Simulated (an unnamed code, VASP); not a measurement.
## Two plane-wave programs on C

The input INCAR:

```
SYSTEM = C
  PREC = Accurate
  ENCUT = 520
  EDIFF = 1E-7
  ISMEAR = 0
  SIGMA = 0.05
  LREAL = .False.
  LASPH = .True.
  NELM = 80
  ALGO = Normal
  ISIF = 2
  LWAVE = .False.
  LCHARG = .False.
  GGA = PE
  IVDW = 12
  NBANDS = 11
```

Contents of KPOINTS:

```
regular mesh
0
Gamma
  15 15 15
  0 0 0
```

Contents of POSCAR:

```
C
1.0
    1.2324809262      0.7115731945      3.3609366220
   -1.2324809262      0.7115731945      3.3609366220
    0.0000000000     -1.4231463891      3.3609366220
C
2
Direct
    0.1842070854      0.1842070854      0.1525870073
    0.8157929146      0.8157929146      0.8474129927
```

Input for the unnamed code:

```yaml
crystal:
  lattice:
    - [1.2324809262, 0.7115731945, 3.360936622]
    - [-1.2324809262, 0.7115731945, 3.360936622]
    - [0.0, -1.4231463891, 3.360936622]
  atoms:
    - { symbol: C, position: [0.1842070854, 0.1842070854, 0.1525870073] }
    - { symbol: C, position: [0.8157929146, 0.8157929146, 0.8474129927] }
basis:
  ecutwfc: 520.0
kpoints:
  mp_grid: { grid: [15, 15, 15] }
hamiltonian:
  xc: pbe
  pseudopotentials: { kind: paw, paw: { folder: soft_1 } }
  dispersion: d3bj
scf:
  occupations: { method: gaussian, width: 0.05 }
output:
  forces: true
  stress: true
  eigenvalues: true
  write_density: true
  write_potential: true
  elf: true
  volumetric_format: npy
```

Change from the starting cell: mode 4 frozen in at +0.071 Å and mode 6 at +0.045 Å (largest displacements).

Alike in both runs: task single point; functional PBE; dispersion D3(BJ); k mesh 15 × 15 × 15; occupations gaussian, width 0.05 eV; no spin polarisation.

|  | VASP | unnamed code |
| --- | --- | --- |
| version | VASP 6.6.1 | unnamed code |
| potentials or method | VASP PAW PBE potentials, release 64 (C) | scalar-relativistic, plane waves, PAW |
| plane-wave cutoff (eV) | 520 | 520 |
| valence electrons in the cell | 8 | 8 |

VASP gave:

* gap on the k mesh at the Fermi level (eV): 0.51
* least direct gap on the mesh (eV): 0.51
* pressure (GPa): 2.5
* traceless stress, the component that is largest in VASP (GPa): 10.26
* rms of the force components (eV/Å): 2.716

**Question.** Estimate the unnamed code's values.

**Answer.** gap on the k mesh at the Fermi level (eV): 0.51; least direct gap on the mesh (eV): 0.51; pressure (GPa): 2.1; traceless stress, the component that is largest in VASP (GPa): 9.85; rms of the force components (eV/Å): 2.713.

Atom by atom the forces differ by 0.007 eV/Å (rms over components).

Cost of the runs:

|  | unnamed code | VASP |
| --- | --- | --- |
| wall time | 6.8 s | not given |
| run on | 1 thread | 1 core |
| processor | AMD EPYC 9R45 (Zen 5) | Intel Xeon Platinum 8488C (Sapphire Rapids) |
| launch command | `dft run input.yaml --threads 1 --pin off --max-ram 2048MiB --backend cpu --events-out ev --progress --plain --runs-dir out` | `mpirun -np 1 vasp_std > vasp.out` |

Each time is that of a single run on a host shared with other jobs, which can slow it. A time includes anything else that the run computed. The unnamed code was a development build. These times show the scale of the cost.
